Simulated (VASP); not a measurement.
# Dy3TaF2 (P6/mmm) in VASP: single point with PBE

Aim: the single point of Dy3TaF2 with PBE.

All numbers are computed with VASP 6.6.1; they aren't measurements. Logs are shortened: lines on timing, memory, paths and dates and some standing lists are left out, and cuts for length are marked.

### Step 1. The cell of the first run

Symmetry: P6/mmm, No. 191, hexagonal system. The conventional cell has a = 6.054 Å, b = 6.054 Å, c = 3.535 Å, α = 90.00°, β = 90.00°, γ = 120.00°. Dy (site symmetry mmm) has 4 F at 2.49 Å and 4 Dy at 3.03 Å within 3.3 Å. Ta (site symmetry 6/mmm) has 6 F at 3.50 Å and 12 Dy at 3.51 Å and 2 Ta at 3.54 Å within 4.6 Å. F (site symmetry -6m2) has 6 Dy at 2.49 Å within 3.3 Å.

The cell was generated, and may not be a known phase.

### Step 2. Single point, PBE

INCAR reads:

```
SYSTEM = Dy3TaF2
  PREC = Accurate
  ENCUT = 800
  EDIFF = 1E-6
  ISMEAR = 0
  SIGMA = 0.1
  LREAL = .FALSE.
  LASPH = .TRUE.
  NELM = 300
  ALGO = All
  ISIF = 2
  LWAVE = .FALSE.
  LCHARG = .FALSE.
  GGA = PE
  NBANDS = 52
  GGA_COMPAT = .FALSE.
  LMAXMIX = 6
  ISEARCH = 1
  KPAR = 4
```

KPOINTS reads:

```
Automatic mesh
0
G
  3 3 6
  0 0 0
```

POSCAR reads:

```
Dy3TaF2
1.0
    6.0538609900      0.0000000000      0.0000000000
   -3.0269304900      5.2427974100      0.0000000000
    0.0000000000      0.0000000000      3.5353463500
Dy Ta F
3 1 2
Direct
    0.0000000000      0.5000000000      0.0000000000
    0.5000000000      0.0000000000      0.0000000000
    0.5000000000      0.5000000000      0.0000000000
    0.0000000000      0.0000000000      0.5000000000
    0.3333333300      0.6666666700      0.5000000000
    0.6666666700      0.3333333300      0.5000000000
```

Potentials or basis: VASP PAW PBE potentials, release 64 (Dy, Ta_pv, F).

On the command line:

```sh
$ cat potpaw_PBE.64/Dy/POTCAR potpaw_PBE.64/Ta_pv/POTCAR potpaw_PBE.64/F/POTCAR > POTCAR
$ mpirun -np 4 vasp_std > vasp.out
```

OUTCAR:

```text
SYSTEM = Dy3TaF2
   PREC = Accurate
   ENCUT = 800
   EDIFF = 1E-6
   ISMEAR = 0
   LREAL = .FALSE.
   LASPH = .TRUE.
   NELM = 300
   ISIF = 2
   GGA = PE

 ion  position               nearest neighbor table
   1  0.000  0.500  0.000-   5 2.49   6 2.49   5 2.49   6 2.49   3 3.03   3 3.03   2 3.03   2 3.03
                             4 3.51   4 3.51   4 3.51   4 3.51
   2  0.500  0.000  0.000-   5 2.49   6 2.49   5 2.49   6 2.49   3 3.03   3 3.03   1 3.03   1 3.03
                             4 3.51   4 3.51   4 3.51   4 3.51
   3  0.500  0.500  0.000-   5 2.49   6 2.49   5 2.49   6 2.49   2 3.03   2 3.03   1 3.03   1 3.03
                             4 3.51   4 3.51   4 3.51   4 3.51
   4  0.000  0.000  0.500-   1 3.51   1 3.51   1 3.51   1 3.51   2 3.51   2 3.51   2 3.51   2 3.51
                             3 3.51   3 3.51   3 3.51   3 3.51
   5  0.333  0.667  0.500-   2 2.49   2 2.49   1 2.49   1 2.49   3 2.49   3 2.49
   6  0.667  0.333  0.500-   2 2.49   2 2.49   1 2.49   1 2.49   3 2.49   3 2.49

  LATTYP: Found a hexagonal cell.
 ALAT       =     6.0538609900
 C/A-ratio  =     0.5839820828

  Lattice vectors:

 A1 = (   6.0538609900,   0.0000000000,   0.0000000000)
 A2 = (  -3.0269304900,   5.2427974100,   0.0000000000)
 A3 = (   0.0000000000,   0.0000000000,   3.5353463500)

Analysis of symmetry for initial positions (statically):
=====================================================================
 Subroutine PRICEL returns:
 Original cell was already a primitive cell.

 Routine SETGRP: Setting up the symmetry group for a
 hexagonal supercell.

 Subroutine GETGRP returns: Found 24 space group operations
 (whereof 24 operations were pure point group operations)
 out of a pool of 24 trial point group operations.

The static configuration has the point symmetry D_6h.

Analysis of symmetry for dynamics (positions and initial velocities):
=====================================================================
 Subroutine PRICEL returns:
 Original cell was already a primitive cell.

 Routine SETGRP: Setting up the symmetry group for a
 hexagonal supercell.

 Subroutine GETGRP returns: Found 24 space group operations
 (whereof 24 operations were pure point group operations)
 out of a pool of 24 trial point group operations.

The dynamic configuration has the point symmetry D_6h.

 Subroutine INISYM returns: Found 24 space group operations
 (whereof 24 operations are pure point group operations),
 and found     1 'primitive' translations

----------------------------------------------------------------------------------------

                                     Primitive cell

  volume of cell :     112.2089

  direct lattice vectors                    reciprocal lattice vectors
     6.053860990  0.000000000  0.000000000     0.165183839  0.095368934  0.000000000
    -3.026930490  5.242797410  0.000000000     0.000000000  0.190737868  0.000000000
     0.000000000  0.000000000  3.535346350     0.000000000  0.000000000  0.282857718

  length of vectors
     6.053860990  6.053860989  3.535346350     0.190737868  0.190737868  0.282857718

  position of ions in fractional coordinates (direct lattice)
     0.000000000  0.500000000  0.000000000
     0.500000000  0.000000000  0.000000000
     0.500000000  0.500000000  0.000000000
     0.000000000  0.000000000  0.500000000
     0.333333330  0.666666670  0.500000000
     0.666666670  0.333333330  0.500000000

  ion indices of the primitive-cell ions
   primitive index   ion index
                 1           1
                 2           2
                 3           3
                 4           4
                 5           5
                 6           6

----------------------------------------------------------------------------------------

 KPOINTS: Automatic mesh

Automatic generation of k-mesh.
 Grid dimensions read from file:
 generate k-points for:    3    3    6

 Generating k-lattice:

  Cartesian coordinates                     Fractional coordinates (reciprocal lattice)
     0.055061280  0.031789645  0.000000000     0.333333333  0.000000000  0.000000000
     0.000000000  0.063579289  0.000000000     0.000000000  0.333333333  0.000000000
     0.000000000  0.000000000  0.047142953     0.000000000  0.000000000  0.166666667

  Length of vectors
     0.063579289  0.063579289  0.047142953

  Shift w.r.t. Gamma in fractional coordinates (k-lattice)
     0.000000000  0.000000000  0.000000000

 Subroutine IBZKPT returns following result:
 ===========================================

 Found     12 irreducible k-points:

 Following reciprocal coordinates:
            Coordinates               Weight
  0.000000  0.000000  0.000000      1.000000
  0.333333  0.000000  0.000000      6.000000
  0.333333  0.333333  0.000000      2.000000
  0.000000  0.000000  0.166667      2.000000
  0.333333  0.000000  0.166667     12.000000
  0.333333  0.333333  0.166667      4.000000
  0.000000  0.000000  0.333333      2.000000
  0.333333  0.000000  0.333333     12.000000
  0.333333  0.333333  0.333333      4.000000
  0.000000  0.000000  0.500000      1.000000
  0.333333  0.000000  0.500000      6.000000
  0.333333  0.333333  0.500000      2.000000
   k-points           NKPTS =     12   k-points in BZ     NKDIM =     12   number of bands    NBANDS=     52
   number of dos      NEDOS =    301   number of ions     NIONS =      6
   total plane-waves  NPLWV = 112896
   dimension x,y,z NGX =    56 NGY =   56 NGZ =   36
   dimension x,y,z NGXF=   112 NGYF=  112 NGZF=   72
   ions per type =               3   1   2
   NGX,Y,Z   is equivalent  to a cutoff of  15.38, 15.38, 16.93 a.u.
   NGXF,Y,Z  is equivalent  to a cutoff of  30.76, 30.76, 33.86 a.u.
 SYSTEM =  Dy3TaF2
   PREC   = accura    normal or accurate (medium, high low for compatibility)
   ISTART =      0    job   : 0-new  1-cont  2-samecut
   ICHARG =      2    charge: 1-file 2-atom 10-const
   ISPIN  =      1    spin polarized calculation?
   LNONCOLLINEAR =      F non collinear calculations
   LSORBIT =      F    spin-orbit coupling
   LASPH  =      T    aspherical Exc in radial PAW
   ENCUT  =  800.0 eV  58.80 Ry    7.67 a.u.  13.96 13.96  8.15*2*pi/ulx,y,z
   NELM   =    300;   NELMIN=  2; NELMDL= -5     # of ELM steps
   EDIFF  = 0.1E-05   stopping-criterion for ELM
   LREAL  =      F    real-space projection
   EDIFFG = 0.1E-04   stopping-criterion for IOM
   NSW    =      0    number of steps for IOM
   IBRION =     -1    ionic relax: 0-MD 1-quasi-New 2-CG
   NFREE  =      0    steps in history (QN), initial steepest desc. (CG)
   ISIF   =      2    stress and relaxation
   ISYM   =      2    0-nonsym 1-usesym 2-fastsym
   POTIM  = 0.5000    time-step for ionic-motion
   TEBEG  =    0.0;   TEEND  =   0.0 temperature during run
   PSTRESS=    0.0 pullay stress
   NELECT =      85.0000    total number of electrons
   NUPDOWN=      -1.0000    fix difference up-down
   EMIN   =  10.00;   EMAX   =-10.00  energy-range for DOS
   EFERMI =   0.00;   METHOD = LEGACY
   ISMEAR =     0;   SIGMA  =   0.10  broadening in eV -4-tet -1-fermi 0-gaus
   EFERMI_NEDOS =   21; number of points for ismear=-14 and -15
   IALGO  =     58    algorithm
   IMIX   =      4    mixing-type and parameters
     AMIX     =   0.40;   BMIX     =  1.00
     AMIX_MAG =   1.60;   BMIX_MAG =  1.00
  volume/ion in A,a.u.               =      18.70       126.20
  Fermi-wavevector in a.u.,A,eV,Ry     =   1.492354  2.820141 30.301831  2.227122
  Thomas-Fermi vector in A             =   2.604893
   LORBIT       =      0    0 simple, 1 ext, 2 COOP (PROOUT), +10 PAW based schemes
   GGA     = PE    functional components
   LHFCALC =     F    Hartree Fock is set to
   AEXX    =    0.0000 exact exchange contribution
   IVDW    =     0    specifies the selected vdW correction
   LEPSILON=     F    determine dielectric tensor
   LRPA    =     F    only Hartree local field effects (RPA)
 non-spin polarized calculation
 Gauss-broadening in eV      SIGMA  =   0.10
  energy-cutoff  :      800.00
  volume of cell :      112.21
 maximum number of plane-waves:      5802
 NGX is ok and might be reduce to    56

 number of electron      84.9999987 magnetization

 Free energy of the ion-electron system (eV)
  ---------------------------------------------------
  ext. energy  EPLUGINS =         0.00000000
  ---------------------------------------------------
  free energy    TOTEN  =       -33.82286132 eV

  energy without entropy =      -33.38489332  energy(sigma->0) =      -33.60387732

 E-fermi :   4.2599     XC(G=0): -11.2714

 val. band max:        4.2583778839   @ k =   0.3333   0.0000   0.3333
 cond. band min:       4.2618404922   @ k =   0.0000   0.0000   0.3333
 fundamental gap:      0.0034626083
 Fermi energy:         4.2598755722

 k-point     1 :       0.0000    0.0000    0.0000
  band No.  band energies     occupation
      1     -41.0059      2.00000
      2     -40.7792      2.00000
      3     -40.7792      2.00000
      4     -30.3467      2.00000
      5     -30.3467      2.00000
      6     -30.2866      2.00000
[... 44 lines left out ...]
     51       5.0207      0.00000
     52       5.5894      0.00000

 k-point     2 :       0.3333    0.0000    0.0000
  band No.  band energies     occupation
      1     -40.9591      2.00000
      2     -40.8282      2.00000
      3     -40.7793      2.00000
      4     -30.3464      2.00000
      5     -30.3458      2.00000
      6     -30.2866      2.00000
[... 44 lines left out ...]
     51       5.4039      0.00000
     52       5.4148      0.00000

 k-point     3 :       0.3333    0.3333    0.0000
  band No.  band energies     occupation
      1     -40.8942      2.00000
      2     -40.8942      2.00000
      3     -40.7795      2.00000
      4     -30.3458      2.00000
      5     -30.3458      2.00000
      6     -30.2865      2.00000
[... 44 lines left out ...]
     51       5.8469      0.00000
     52       5.8890      0.00000
[... 386 lines left out ...]
 k-point    11 :       0.3333    0.0000    0.5000
  band No.  band energies     occupation
      1     -40.9286      2.00000
      2     -40.8025      2.00000
      3     -40.7553      2.00000
      4     -30.3727      2.00000
      5     -30.3381      2.00000
      6     -30.3379      2.00000
[... 44 lines left out ...]
     51       5.3604      0.00000
     52       5.4635      0.00000

 k-point    12 :       0.3333    0.3333    0.5000
  band No.  band energies     occupation
      1     -40.8660      2.00000
      2     -40.8660      2.00000
      3     -40.7555      2.00000
      4     -30.3729      2.00000
      5     -30.3381      2.00000
      6     -30.3381      2.00000
[... 44 lines left out ...]
     51       6.3283      0.00000
     52       6.2012      0.00000

------------------------ aborting loop because EDIFF is reached ----------------------------------------

  FORCE on cell =-STRESS in cart. coord.  units (eV):
  Direction    XX          YY          ZZ          XY          YZ          ZX
  --------------------------------------------------------------------------------------
  -------------------------------------------------------------------------------------
  Total        4.8856110      4.8856110     -7.5593782      0.0000000      0.0000000      0.0000000
  in kB       69.7592784     69.7592784   -107.9367079      0.0000001      0.0000000      0.0000000
  external PRESSURE =      10.5272830 kB  Pullay stress =       0.0000000 kB

 VOLUME and BASIS-vectors are now :
 -----------------------------------------------------------------------------
  energy-cutoff  :      800.00
  volume of cell :      112.21
      direct lattice vectors                 reciprocal lattice vectors
     6.053860990  0.000000000  0.000000000     0.165183839  0.095368934  0.000000000
    -3.026930490  5.242797410  0.000000000     0.000000000  0.190737868  0.000000000
     0.000000000  0.000000000  3.535346350     0.000000000  0.000000000  0.282857718

 POSITION                                       TOTAL-FORCE (eV/Angst)
 -----------------------------------------------------------------------------------
     -1.51347      2.62140      0.00000        -0.000000     -0.000000      0.000000
      3.02693      0.00000      0.00000        -0.000000     -0.000000      0.000000
      1.51347      2.62140      0.00000        -0.000000     -0.000000      0.000000
      0.00000      0.00000      1.76767        -0.000000     -0.000000      0.000000
     -0.00000      3.49520      1.76767         0.000000     -0.000000     -0.000000
      3.02693      1.74760      1.76767        -0.000000      0.000000      0.000000
 -----------------------------------------------------------------------------------
    total drift:                               -0.000000      0.000000      0.000000

  FREE ENERGIE OF THE ION-ELECTRON SYSTEM (eV)
  ---------------------------------------------------
  free  energy   TOTEN  =       -33.8228613248 eV

  energy  without entropy=      -33.3848867026  energy(sigma->0) =      -33.60387401
```

Wall time 6 min (4 MPI ranks of Intel Xeon Platinum 8488C (Sapphire Rapids), shared host); peak memory 0.52 GiB.

Results:

```yaml
Free_energy: -33.8229 eV
Pressure: 1.1 GPa
Band_gap_on_the_k_mesh: zero (an odd number of electrons rules out a gap without spin polarisation)
```

Caveat: the k points lie up to 0.40 Å⁻¹ apart, too coarse for converged energies and pressures of a metal; spin-orbit coupling is left out, which moves the levels of the heavy elements; the run has no spin polarisation; semilocal functionals describe open f shells poorly, which spoils levels, moments and volumes. Spin polarisation is off, so any magnetic state and its effect on volume and gap are missing.
